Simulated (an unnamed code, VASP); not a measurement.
Given: the input of a run of VASP 6.6.1 on Co.

The input INCAR:

```
SYSTEM = Co
PREC     = Accurate       ! precision mode
ENCUT    = 690            ! plane-wave cutoff, eV
EDIFF    = 1E-6           ! SCF threshold, eV
ISMEAR   = -1             ! smearing method
SIGMA    = 0.05           ! smearing width, eV
LREAL    = .FALSE.        ! projectors in reciprocal space
LASPH    = .TRUE.         ! aspherical terms in the spheres
NELM     = 200            ! most SCF steps
ALGO     = Normal         ! electronic algorithm
ISIF     = 2              ! what is computed and relaxed
LWAVE    = .FALSE.        ! write WAVECAR
LCHARG   = .TRUE.         ! write CHGCAR
ISPIN    = 2              ! spin polarisation
MAGMOM   = 2 2            ! initial moments
LORBIT   = 11             ! projections on sites
NUPDOWN  = 4.0            ! fixed moment
LMAXMIX  = 4              ! l up to which the mixer works
GGA      = PE             ! functional
LELF     = .TRUE.         ! ELF
LVHAR    = .TRUE.       
NBANDS   = 28             ! bands
GGA_COMPAT= .FALSE.
```

KPOINTS

```
Automatic mesh
0
G
  10 10 6
  0 0 0
```

The input POSCAR:

```
Co
1.0
    2.4719999032      0.0000000000      0.0000000000
   -1.2359999516      2.1408147143      0.0000000000
    0.0000000000      0.0000000000      4.0211440800
Co
2
Direct
    0.6666666667      0.3333333333      0.7500000000
    0.3333333333      0.6666666667      0.2500000000
```

Potentials or basis: VASP PAW PBE potentials, release 64 (Co_sv).

Command:

```bash
$ cat potpaw_PBE.64/Co_sv/POTCAR > POTCAR
$ mpirun -np 1 vasp_std > vasp.out
```

Task: Translate it to the unnamed code. Potentials there: unnamed-code PAW.

Result: As run (the cutoff follows the program's own potentials):

input.yaml

```yaml
crystal:
  lattice:
    - [2.4719999032, 0.0, 0.0]
    - [-1.2359999516, 2.1408147143, 0.0]
    - [0.0, 0.0, 4.02114408]
  atoms:
    - { symbol: Co, position: [0.6666666667, 0.3333333333, 0.75], spin: 2.0 }
    - { symbol: Co, position: [0.3333333333, 0.6666666667, 0.25], spin: 2.0 }
hamiltonian:
  xc: pbe
  pseudopotentials: { kind: paw }
magnetization:
  spin_polarized: true
  initial_magnetization: 4.0
  spin_locking: { lock_magnetization: hard }
kpoints:
  mp_grid: { grid: [10, 10, 6] }
scf:
  occupations: { method: fermi_dirac, width: 0.05 }
  lower_state_search: "off"
output:
  forces: true
  stress: true
  eigenvalues: true
```

Potentials or basis: unnamed-code PAW.

The run is started by

```console
$ dft run input.yaml --threads 2 --pin off --max-ram 5632MiB --backend cpu --events-out ev --progress --plain --runs-dir out
```

Both were run:

|  | VASP | unnamed code | unnamed code less VASP |
| --- | --- | --- | --- |
| pressure (GPa) | 12.1 | 13.4 | +1.39 |
| traceless stress, the component that is largest in VASP (GPa) | 0.51 | 0.51 | 0.000 |
| net moment per atom (μB) | 2.00 | 2.00 | 0.000 |
| size of the moment on the site where the two differ most (μB) | 2.00 | 2.02 | +0.026 |

Site moments also hang on the region over which each program counts them.

How long it took:

|  | VASP | unnamed code |
| --- | --- | --- |
| wall time | not given | 2.6 s |
| run on | 1 core | 2 threads |
| processor | Intel Xeon Platinum 8259CL (Skylake/Cascade Lake) | Arm Neoverse V1 |
| launch command | `mpirun -np 1 vasp_std > vasp.out` | `dft run input.yaml --threads 2 --pin off --max-ram 5632MiB --backend cpu --events-out ev --progress --plain --runs-dir out` |

Each time is that of a single run on a host shared with other jobs, which can slow it. A run may also have computed things that aren't shown. The unnamed code was a development build. These times show the scale of the cost.
